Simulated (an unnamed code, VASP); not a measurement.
# Two plane-wave programs on Sn

```
Sn
1.0
     0.00000    3.26183    3.24560
     3.24560    0.00000    3.24560
     3.24560    3.26183    0.00000
Sn
2
Direct
  0.50000 0.50000 0.50000
  0.75000 0.75000 0.75000
```

Change from the starting cell: strain +0.0050 x Voigt [0, 1, 0, 0, 0, 0], atoms carried along.

Alike in both runs: task single point; functional PBE; k mesh 12 × 12 × 12; occupations gaussian, width 0.15 eV; no spin polarisation.

|  | VASP | unnamed code |
| --- | --- | --- |
| version | VASP 6.6.1 | unnamed code |
| potentials or method | VASP PAW PBE potentials, release 64 (Sn_d) | scalar-relativistic, plane waves, PAW |
| plane-wave cutoff (eV) | 520 | 420 |
| valence electrons in the cell | 28 | 28 |

```csv
,VASP,unnamed code,unnamed code less VASP
gap on the k mesh at the Fermi level (eV),none,none,-
pressure (GPa),2.9,3.0,+0.07
"traceless stress, the component that is largest in VASP (GPa)",-0.10,-0.10,0.000
```

A gap of «none» marks a metal or a gap that the smearing closes.

Time and hardware:

- unnamed code: 5 s of wall time on 1 thread of an Intel Xeon 6975P-C (Granite Rapids), started by `dft run input.yaml --threads 1 --pin off --max-ram 2560MiB --backend cpu --events-out ev --progress --plain --runs-dir out`.

Each time is that of a single run on a host shared with other jobs, which can slow it. A time includes anything else that the run computed. The unnamed code was a development build. These times show the scale of the cost.
